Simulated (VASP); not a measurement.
# Te in VASP: a series of runs

The runs below take Te through electric field gradients, single point, with LDA.

Program: VASP 6.6.1. These are calculated values, not measurements. Logs are shortened: lines on timing, memory, paths and dates and some standing lists are left out, and cuts for length are marked.

**1. The cell of the first run**

The structure is trigonal, space group P3_121 (No. 152). Conventional cell: a = 4.458 Å, b = 4.458 Å, c = 5.925 Å, α = 90.00°, β = 90.00°, γ = 120.00°. Te (site symmetry 2) has 6 Te at 2.79 to 3.53 Å within 3.7 Å.

**2. Electric field gradients, LDA**

File INCAR:

```
PREC = Accurate
ENCUT = 520
EDIFF = 1E-8
ISMEAR = -1
SIGMA = 0.08
LREAL = F
LASPH = T
NELM = 80
ALGO = Normal
ISIF = 2
LWAVE = F
LCHARG = F
GGA = CA
LEFG = T
NBANDS = 16
```

File KPOINTS:

```
Automatic mesh
0
Gamma
  9 9 6
```

File POSCAR:

```
Te
1.0
    4.4579994587      0.0000000000      0.0000000000
   -2.2289997294      3.8607407813      0.0000000000
    0.0000000000      0.0000000000      5.9250000000
Te
3
Direct
    0.7450000000      0.0000000000      0.3333333333
    0.0000000000      0.7450000000      0.6666666667
    0.2550000000      0.2550000000      0.0000000000
```

Potentials or basis: VASP PAW LDA potentials, release 64 (Te).

Started as:

```console
$ cat potpaw_LDA.64/Te/POTCAR > POTCAR
$ mpirun -np 1 vasp_std > vasp.out
```

OUTCAR:

```text
PREC = Accurate
   ENCUT = 520
   EDIFF = 1E-8
   ISMEAR = -1
   LREAL = F
   LASPH = T
   NELM = 80
   ISIF = 2
   GGA = CA

 ion  position               nearest neighbor table
   1  0.745  0.000  0.333-   3 2.79   2 2.79   3 3.53   3 3.53   2 3.53   2 3.53
   2  0.000  0.745  0.667-   3 2.79   1 2.79   3 3.53   3 3.53   1 3.53   1 3.53
   3  0.255  0.255  0.000-   1 2.79   2 2.79   2 3.53   1 3.53   1 3.53   2 3.53

  LATTYP: Found a hexagonal cell.
 ALAT       =     4.4579994587
 C/A-ratio  =     1.3290714938

  Lattice vectors:

 A1 = (   4.4579994587,   0.0000000000,   0.0000000000)
 A2 = (  -2.2289997294,   3.8607407813,   0.0000000000)
 A3 = (   0.0000000000,   0.0000000000,   5.9250000000)

Analysis of symmetry for initial positions (statically):
=====================================================================
 Subroutine PRICEL returns:
 Original cell was already a primitive cell.

 Routine SETGRP: Setting up the symmetry group for a
 hexagonal supercell.

 Subroutine GETGRP returns: Found  6 space group operations
 (whereof  2 operations were pure point group operations)
 out of a pool of 24 trial point group operations.

The static configuration has the point symmetry C_2 .
 The point group associated with its full space group is D_3 .

Analysis of symmetry for dynamics (positions and initial velocities):
=====================================================================
 Subroutine PRICEL returns:
 Original cell was already a primitive cell.

 Routine SETGRP: Setting up the symmetry group for a
 hexagonal supercell.

 Subroutine GETGRP returns: Found  6 space group operations
 (whereof  2 operations were pure point group operations)
 out of a pool of 24 trial point group operations.

The dynamic configuration has the point symmetry C_2 .
 The point group associated with its full space group is D_3 .

 Subroutine INISYM returns: Found  6 space group operations
 (whereof  2 operations are pure point group operations),
 and found     1 'primitive' translations

----------------------------------------------------------------------------------------

                                     Primitive cell

[... 134 lines left out ...]
  ext. energy  EPLUGINS =         0.00000000
  ---------------------------------------------------
  free energy    TOTEN  =       -11.29410681 eV

  energy without entropy =      -11.29176635  energy(sigma->0) =      -11.29293658

 E-fermi :   5.8715     XC(G=0):  -9.2774

 val. band max:        5.8270804375   @ k =   0.3333   0.3333   0.5000
 cond. band min:       6.3541876805   @ k =   0.0000   0.0000   0.5000
 fundamental gap:      0.5271072430
 Fermi energy:         5.8715270376

 k-point     1 :       0.0000    0.0000    0.0000
  band No.  band energies     occupation
      1      -8.0212      2.00000
      2      -4.6282      2.00000
      3      -4.6282      2.00000
      4       2.6322      2.00000
      5       2.8784      2.00000
      6       2.8784      2.00000
[... 433 lines left out ...]
      3      -4.0521      2.00000
      4       1.1452      2.00000
      5       1.5806      2.00000
      6       2.6549      2.00000
[... 8 lines left out ...]
     15      12.2448      0.00000
     16      12.6343      0.00000

 [... further k-points ...]

------------------------ aborting loop because EDIFF is reached ----------------------------------------

  FORCE on cell =-STRESS in cart. coord.  units (eV):
  Direction    XX          YY          ZZ          XY          YZ          ZX
  --------------------------------------------------------------------------------------
  -------------------------------------------------------------------------------------
  Total       -0.2570563     -0.2570563      0.1975888      0.0000000      0.0000000      0.0000000
  in kB       -4.0386830     -4.0386830      3.1043723      0.0000000      0.0000000      0.0000000
  external PRESSURE =      -1.6576646 kB  Pullay stress =       0.0000000 kB

 VOLUME and BASIS-vectors are now :
 -----------------------------------------------------------------------------
  energy-cutoff  :      520.00
  volume of cell :      101.98
      direct lattice vectors                 reciprocal lattice vectors
     4.457999459  0.000000000  0.000000000     0.224315864  0.129508824  0.000000000
    -2.228999729  3.860740781  0.000000000     0.000000000  0.259017649  0.000000000
     0.000000000  0.000000000  5.925000000     0.000000000  0.000000000  0.168776371

 POSITION                                       TOTAL-FORCE (eV/Angst)
 -----------------------------------------------------------------------------------
      3.32121      0.00000      1.97500        -0.521750     -0.000000     -0.000000
     -1.66060      2.87625      3.95000         0.260875     -0.451848     -0.000000
      0.56839      0.98449      0.00000         0.260875      0.451848      0.000000
 -----------------------------------------------------------------------------------
    total drift:                                0.000000      0.000000     -0.000000

  FREE ENERGIE OF THE ION-ELECTRON SYSTEM (eV)
  ---------------------------------------------------
  free  energy   TOTEN  =       -11.2941068142 eV

  energy  without entropy=      -11.2917663546  energy(sigma->0) =      -11.29293658

 Electric field gradients (V/A^2)
---------------------------------------------------------------------
 ion       V_xx      V_yy      V_zz      V_xy      V_xz      V_yz
---------------------------------------------------------------------
   1     177.289  -405.726   228.437     0.000    -0.000  -343.929
   2    -259.972    31.535   228.437  -252.453   297.851   171.964
   3    -259.972    31.535   228.437   252.453  -297.851   171.964
---------------------------------------------------------------------

 Electric field gradients after diagonalization (V/A^2)
 (convention: |V_zz| > |V_xx| > |V_yy|)
----------------------------------------------------------------------
 ion       V_xx      V_yy      V_zz     asymmetry (V_yy - V_xx)/ V_zz
----------------------------------------------------------------------
   1     379.146   177.289  -556.435       0.363
   2     379.146   177.289  -556.435       0.363
   3     379.146   177.289  -556.435       0.363
----------------------------------------------------------------------

           NMR quadrupolar parameters

 Cq : quadrupolar parameter    Cq=e*Q*V_zz/h
 eta: asymmetry parameters     (V_yy - V_xx)/ V_zz
 Q  : nuclear electric quadrupole moment in mb (millibarn)
----------------------------------------------------------------------
 ion       Cq(MHz)       eta       Q (mb)
----------------------------------------------------------------------
   1      -1.345       0.363       1.000
   2      -1.345       0.363       1.000
   3      -1.345       0.363       1.000
----------------------------------------------------------------------
```

stdout:

```text
POSCAR found type information on POSCAR Te
 POSCAR found :  1 types and       3 ions
 scaLAPACK will be used
 LDA part: xc-table for (Slater(with rela. corr.)+CA(PZ))
 , standard interpolation
 POSCAR, INCAR and KPOINTS ok, starting setup
 FFT: planning ... GRIDC
 FFT: planning ... GRID_SOFT
 FFT: planning ... GRID
 WAVECAR not read
 entering main loop
ion   1

ion   2
     0.0000585     1.0828760    -0.6352217    -0.6814317    -1.1002362     0.6251988
     0.0000806     1.0828760    -0.6352217    -0.6814317    -1.1002362     0.6251988
     0.0001110     1.0828760    -0.6352217    -0.6814317    -1.1002362     0.6251988
     0.0001528     1.0828760    -0.6352217    -0.6814317    -1.1002362     0.6251988

     0.0000585   230.9858723  -157.2571578  -180.9061008  -272.3773872   133.3597556
     0.0000806   230.9583540  -157.2383826  -180.8844461  -272.3448676   133.3438678
     0.0001110   230.9147438  -157.2086296  -180.8501270  -272.2933339   133.3186895
     0.0001528   230.8459262  -157.1616810  -180.7959685  -272.2120165   133.2789576

ion   3
     0.0000585    -1.0828760    -0.6352217    -0.6814317     1.1002362     0.6251988
     0.0000806    -1.0828760    -0.6352217    -0.6814317     1.1002362     0.6251988
     0.0001110    -1.0828760    -0.6352217    -0.6814317     1.1002362     0.6251988
     0.0001528    -1.0828760    -0.6352217    -0.6814317     1.1002362     0.6251988

     0.0000585  -230.9858723  -157.2571578  -180.9061008   272.3773872   133.3597556
     0.0000806  -230.9583540  -157.2383826  -180.8844461   272.3448676   133.3438678
     0.0001110  -230.9147438  -157.2086296  -180.8501270   272.2933339   133.3186895
     0.0001528  -230.8459262  -157.1616810  -180.7959685   272.2120165   133.2789576
```

Wall time 90 s (1 thread of AMD EPYC 7R13 (Zen 3), shared host); peak memory 0.2 GiB.

What came out:

| Property | Result |
| --- | --- |
| Free energy | -11.2941 eV |
| Pressure | -0.2 GPa |
| Largest force | 0.522 eV/Å |
| Band gap on the k mesh | 0.08 eV |
| Largest electric field gradient by atom | Te -556.4 V/Å² |

Forces on the atoms (eV/Å):
```
Te  -0.522  0.000  0.000
Te   0.261 -0.452  0.000
Te   0.261  0.452  0.000
```

Electric field gradients, principal values (V/Å²):
| atom | least | middle | greatest (by size) |
| --- | --- | --- | --- |
| 1 Te | 177.289 | 379.146 | -556.435 |
| 2 Te | 177.289 | 379.146 | -556.435 |
| 3 Te | 177.289 | 379.146 | -556.435 |

Caveat: the smearing spreads over this small gap; without QUAD_EFG the Cq values of the log hold for a quadrupole moment of 1 mb, not for the nuclei; spin-orbit coupling is left out, which moves the levels of the heavy elements.

**3. Electric field gradients, LDA**

File INCAR:

```
  ALGO = Normal
  EDIFF = 1E-8
  ENCUT = 520
  ISIF = 2
  ISMEAR = -1
  LASPH = T
  LCHARG = F
  LEFG = T
  LREAL = F
  LWAVE = F
  NBANDS = 16
  NELM = 60
  PREC = Accurate
  SIGMA = 0.08
```

File KPOINTS:

```
k-points
0
Gamma
  9 9 6
```

POSCAR is that of step 2.

Potentials or basis: VASP PAW LDA potentials, release 64 (Te).

Started as:

```console
$ cat potpaw_LDA.64/Te/POTCAR > POTCAR
$ mpirun -np 1 vasp_std > vasp.out
```

OUTCAR:

```text
EDIFF = 1E-8
   ENCUT = 520
   ISIF = 2
   ISMEAR = -1
   LASPH = T
   LREAL = F
   NELM = 60
   PREC = Accurate

 ion  position               nearest neighbor table
   1  0.745  0.000  0.333-   3 2.79   2 2.79   3 3.53   3 3.53   2 3.53   2 3.53
   2  0.000  0.745  0.667-   3 2.79   1 2.79   3 3.53   3 3.53   1 3.53   1 3.53
   3  0.255  0.255  0.000-   1 2.79   2 2.79   2 3.53   1 3.53   1 3.53   2 3.53

  LATTYP: Found a hexagonal cell.
 ALAT       =     4.4579994587
 C/A-ratio  =     1.3290714938

  Lattice vectors:

 A1 = (   4.4579994587,   0.0000000000,   0.0000000000)
 A2 = (  -2.2289997294,   3.8607407813,   0.0000000000)
 A3 = (   0.0000000000,   0.0000000000,   5.9250000000)

Analysis of symmetry for initial positions (statically):
=====================================================================
 Subroutine PRICEL returns:
 Original cell was already a primitive cell.

 Routine SETGRP: Setting up the symmetry group for a
 hexagonal supercell.

 Subroutine GETGRP returns: Found  6 space group operations
 (whereof  2 operations were pure point group operations)
 out of a pool of 24 trial point group operations.

The static configuration has the point symmetry C_2 .
 The point group associated with its full space group is D_3 .

Analysis of symmetry for dynamics (positions and initial velocities):
=====================================================================
 Subroutine PRICEL returns:
 Original cell was already a primitive cell.

 Routine SETGRP: Setting up the symmetry group for a
 hexagonal supercell.

 Subroutine GETGRP returns: Found  6 space group operations
[... 605 lines left out ...]
      6       2.6549      2.00000
[... 8 lines left out ...]
     15      12.2448      0.00000
     16      12.6343      0.00000

 [... further k-points ...]

------------------------ aborting loop because EDIFF is reached ----------------------------------------

  FORCE on cell =-STRESS in cart. coord.  units (eV):
  Direction    XX          YY          ZZ          XY          YZ          ZX
  --------------------------------------------------------------------------------------
  -------------------------------------------------------------------------------------
  Total       -0.2570563     -0.2570563      0.1975888      0.0000000      0.0000000      0.0000000
  in kB       -4.0386830     -4.0386830      3.1043723      0.0000000      0.0000000      0.0000000
  external PRESSURE =      -1.6576646 kB  Pullay stress =       0.0000000 kB

 VOLUME and BASIS-vectors are now :
 -----------------------------------------------------------------------------
  energy-cutoff  :      520.00
  volume of cell :      101.98
      direct lattice vectors                 reciprocal lattice vectors
     4.457999459  0.000000000  0.000000000     0.224315864  0.129508824  0.000000000
    -2.228999729  3.860740781  0.000000000     0.000000000  0.259017649  0.000000000
     0.000000000  0.000000000  5.925000000     0.000000000  0.000000000  0.168776371

 POSITION                                       TOTAL-FORCE (eV/Angst)
 -----------------------------------------------------------------------------------
      3.32121      0.00000      1.97500        -0.521750     -0.000000     -0.000000
     -1.66060      2.87625      3.95000         0.260875     -0.451848     -0.000000
      0.56839      0.98449      0.00000         0.260875      0.451848      0.000000
 -----------------------------------------------------------------------------------
    total drift:                                0.000000      0.000000     -0.000000

  FREE ENERGIE OF THE ION-ELECTRON SYSTEM (eV)
  ---------------------------------------------------
  free  energy   TOTEN  =       -11.2941068142 eV

  energy  without entropy=      -11.2917663546  energy(sigma->0) =      -11.29293658

 Electric field gradients (V/A^2)
---------------------------------------------------------------------
 ion       V_xx      V_yy      V_zz      V_xy      V_xz      V_yz
---------------------------------------------------------------------
   1     177.289  -405.726   228.437     0.000    -0.000  -343.929
   2    -259.972    31.535   228.437  -252.453   297.851   171.964
   3    -259.972    31.535   228.437   252.453  -297.851   171.964
---------------------------------------------------------------------

 Electric field gradients after diagonalization (V/A^2)
 (convention: |V_zz| > |V_xx| > |V_yy|)
----------------------------------------------------------------------
 ion       V_xx      V_yy      V_zz     asymmetry (V_yy - V_xx)/ V_zz
----------------------------------------------------------------------
   1     379.146   177.289  -556.435       0.363
   2     379.146   177.289  -556.435       0.363
   3     379.146   177.289  -556.435       0.363
----------------------------------------------------------------------

           NMR quadrupolar parameters

 Cq : quadrupolar parameter    Cq=e*Q*V_zz/h
 eta: asymmetry parameters     (V_yy - V_xx)/ V_zz
 Q  : nuclear electric quadrupole moment in mb (millibarn)
----------------------------------------------------------------------
 ion       Cq(MHz)       eta       Q (mb)
----------------------------------------------------------------------
   1      -1.345       0.363       1.000
   2      -1.345       0.363       1.000
   3      -1.345       0.363       1.000
----------------------------------------------------------------------
```

OSZICAR:

```text
N       E                     dE             d eps       ncg     rms          rms(c)
DAV:   1     0.727966737326E+02    0.72797E+02   -0.64312E+03  1984   0.896E+02
DAV:   2    -0.657133548683E+01   -0.79368E+02   -0.75528E+02  2680   0.136E+02
DAV:   3    -0.112677969704E+02   -0.46965E+01   -0.46792E+01  2408   0.376E+01
DAV:   4    -0.113545710710E+02   -0.86774E-01   -0.86767E-01  3080   0.590E+00
DAV:   5    -0.113556319152E+02   -0.10608E-02   -0.10608E-02  2536   0.549E-01    0.126E+01
DAV:   6    -0.113111447092E+02    0.44487E-01   -0.23105E-02  2464   0.844E-01    0.801E+00
DAV:   7    -0.112953139154E+02    0.15831E-01   -0.50676E-02  2312   0.120E+00    0.362E-01
DAV:   8    -0.112940864507E+02    0.12275E-02   -0.93183E-03  2232   0.537E-01    0.166E-01
DAV:   9    -0.112941085233E+02   -0.22073E-04   -0.28562E-04  2928   0.107E-01    0.118E-01
DAV:  10    -0.112941130960E+02   -0.45727E-05   -0.31756E-05  2552   0.343E-02    0.238E-02
DAV:  11    -0.112941071136E+02    0.59824E-05   -0.12830E-05  2424   0.217E-02    0.567E-03
DAV:  12    -0.112941068389E+02    0.27473E-06   -0.19848E-06  2752   0.794E-03    0.305E-03
DAV:  13    -0.112941068568E+02   -0.17935E-07   -0.20389E-07  2496   0.235E-03    0.201E-03
DAV:  14    -0.112941068127E+02    0.44121E-07   -0.11652E-07  2464   0.194E-03    0.721E-04
DAV:  15    -0.112941068142E+02   -0.14841E-08   -0.15799E-08  1656   0.689E-04
   1 F= -.11294107E+02 E0= -.11292937E+02  d E =-.234046E-02
```

Wall time 82 s (1 thread of AMD EPYC 7R13 (Zen 3), shared host); peak memory 0.21 GiB.

What came out:

```yaml
Free_energy: -11.2941 eV
Pressure: -0.2 GPa
Largest_force: 0.522 eV/Å
Band_gap_on_the_k_mesh: 0.08 eV
Largest_electric_field_gradient_by_atom: Te -556.4 V/Å²
```

Forces on the atoms (eV/Å):
```
Te  -0.522  0.000  0.000
Te   0.261 -0.452  0.000
Te   0.261  0.452  0.000
```

Stress tensor (GPa, compression positive):
```
-0.40  0.00  0.00
 0.00 -0.40  0.00
 0.00  0.00  0.31
```

Levels at points of the mesh, in eV from the valence-band top:
```tsv
k point	band 6	band 7	band 8	band 9	band 10	band 11	band 12	band 13
(0.00, 0.00, 0.00)	-2.87	-1.63	-1.63	-0.60	1.06	1.06	1.74	4.83
(0.00, 0.00, 0.50)	-2.66	-1.34	-1.09	-1.09	0.61	0.72	0.72	4.00
```

Electric field gradients, principal values (V/Å²):
| atom | least | middle | greatest (by size) |
| --- | --- | --- | --- |
| 1 Te | 177.289 | 379.146 | -556.435 |
| 2 Te | 177.289 | 379.146 | -556.435 |
| 3 Te | 177.289 | 379.146 | -556.435 |

Caveat: the smearing spreads over this small gap; without QUAD_EFG the Cq values of the log hold for a quadrupole moment of 1 mb, not for the nuclei; spin-orbit coupling is left out, which moves the levels of the heavy elements. A k mesh can miss the band edges.

(Continued in part 2 of 2.)

The gap in the log of VASP goes by the Fermi energy; the results here count the filled bands.